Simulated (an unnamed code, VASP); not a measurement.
## Two plane-wave programs on Mo

Contents of INCAR:

```
PREC = Accurate ; ENCUT = 520
EDIFF = 1E-6 ; ISMEAR = 0
SIGMA = 0.15 ; LREAL = False
LASPH = True ; NELM = 80
ALGO = Fast ; ISIF = 2
LWAVE = False ; LCHARG = False
GGA = PS ; NBANDS = 13
```

The input KPOINTS:

```
Automatic mesh
0
Gamma
  22 22 22
```

Contents of POSCAR:

```
Mo
1.0
   -1.4767400000      1.5710000000      1.5710000000
    1.4767400000     -1.5710000000      1.5710000000
    1.4767400000      1.5710000000     -1.5710000000
Mo
1
Direct
    0.0000000000      0.0000000000      0.0000000000
```

Input for the unnamed code:

```yaml
crystal:
  lattice:
    - [-1.47674, 1.571, 1.571]
    - [1.47674, -1.571, 1.571]
    - [1.47674, 1.571, -1.571]
  atoms:
    - { symbol: Mo, position: [0.0, 0.0, 0.0] }
basis:
  ecutwfc: 420
kpoints:
  mp_grid: { grid: [22, 22, 22] }
hamiltonian:
  xc: pbesol
scf:
  occupations: { method: gaussian, width: 0.15 }
output:
  forces: true
  stress: true
  eigenvalues: true
```

Change from the starting cell: strain -0.0600 x Voigt [1, 0, 0, 0, 0, 0], atoms carried along.

Alike in both runs: task single point; functional PBEsol; k mesh 22 × 22 × 22; occupations gaussian, width 0.15 eV; no spin polarisation.

|  | VASP | unnamed code |
| --- | --- | --- |
| version | VASP 6.6.1 | unnamed code |
| potentials or method | VASP PAW PBE potentials, release 64 (Mo_sv) | scalar-relativistic, plane waves, PAW |
| plane-wave cutoff (eV) | 520 | 420 |
| valence electrons in the cell | 14 | 14 |

|  | VASP | unnamed code | unnamed code less VASP |
| --- | --- | --- | --- |
| gap on the k mesh at the Fermi level (eV) | none | none | - |
| pressure (GPa) | 16.8 | 16.1 | -0.71 |
| traceless stress, the component that is largest in VASP (GPa) | 14.75 | 14.75 | -0.001 |

VASP's potentials were made for PBE, not for PBEsol. A gap of «none» marks a metal or a gap that the smearing closes. With one functional, cell and mesh, what is left measures potentials, basis and numerics.
